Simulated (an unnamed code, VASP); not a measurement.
This is a calculation of Co for the unnamed code.

input.yaml

```yaml
crystal:
  lattice:
    - [-1.4145745, 1.39290955, 1.39215747]
    - [1.44298028, -1.37512715, 1.40278084]
    - [1.4112696, 1.37182225, -1.37437506]
  atoms:
    - { symbol: Co, position: [0.0, 0.0, 0.0] }
hamiltonian:
  xc: pbe
  pseudopotentials: { kind: paw }
kpoints:
  mp_grid: { grid: [13, 13, 13] }
scf:
  occupations: { method: fermi_dirac, width: 0.05 }
output:
  forces: true
  stress: true
  eigenvalues: true
```

Potentials or basis: unnamed-code PAW.

Command:

```bash
$ dft run input.yaml --threads 2 --pin off --max-ram 5632MiB --backend cpu --events-out ev --progress --plain --runs-dir out
```

**Question.** Set up the same calculation for VASP 6.6.1. Potentials there: VASP PAW PBE potentials, release 64 (Co_sv).

**Answer.** As run (the cutoff follows the program's own potentials):

INCAR

```
SYSTEM = Co
ALGO     = Normal         ! electronic algorithm
EDIFF    = 1E-6           ! SCF threshold, eV
ENCUT    = 690            ! plane-wave cutoff, eV
GGA      = PE             ! functional
GGA_COMPAT= .False.      
ISIF     = 2              ! what is computed and relaxed
ISMEAR   = -1             ! smearing method
LASPH    = .True.         ! aspherical terms in the spheres
LCHARG   = .True.         ! write CHGCAR
LELF     = .True.         ! ELF
LREAL    = .False.        ! projectors in reciprocal space
LVHAR    = .True.       
LWAVE    = .False.        ! write WAVECAR
NBANDS   = 14             ! bands
NELM     = 120            ! most SCF steps
PREC     = Accurate       ! precision mode
SIGMA    = 0.05           ! smearing width, eV
```

The input KPOINTS:

```
k-points
0
Gamma
  13 13 13
  0 0 0
```

POSCAR

```
Co
1.0
   -1.4145745000      1.3929095500      1.3921574700
    1.4429802800     -1.3751271500      1.4027808400
    1.4112696000      1.3718222500     -1.3743750600
Co
1
Direct
    0.0000000000      0.0000000000      0.0000000000
```

Potentials or basis: VASP PAW PBE potentials, release 64 (Co_sv).

The run is started by

```bash
$ cat potpaw_PBE.64/Co_sv/POTCAR > POTCAR
$ mpirun -np 1 vasp_std > vasp.out
```

Both were run:

|  | VASP | unnamed code | unnamed code less VASP |
| --- | --- | --- | --- |
| gap on the k mesh at the Fermi level (eV) | none | none | - |
| pressure (GPa) | -11.2 | -9.6 | +1.60 |
| traceless stress, the component that is largest in VASP (GPa) | 3.84 | 3.86 | +0.018 |

A gap of «none» marks a metal or a gap that the smearing closes.

Cost of the runs:

|  | unnamed code | VASP |
| --- | --- | --- |
| wall time | 4.8 s | not given |
| run on | 2 threads | 1 core |
| processor | Intel Xeon Platinum 8375C (Ice Lake) | AMD EPYC 7R43 (Zen 3) |
| launch command | `dft run input.yaml --threads 2 --pin off --max-ram 5632MiB --backend cpu --events-out ev --progress --plain --runs-dir out` | `mpirun -np 1 vasp_std > vasp.out` |

Each time is that of a single run on a host shared with other jobs, which can slow it. A run may also have computed things that aren't shown. The unnamed code was a development build.
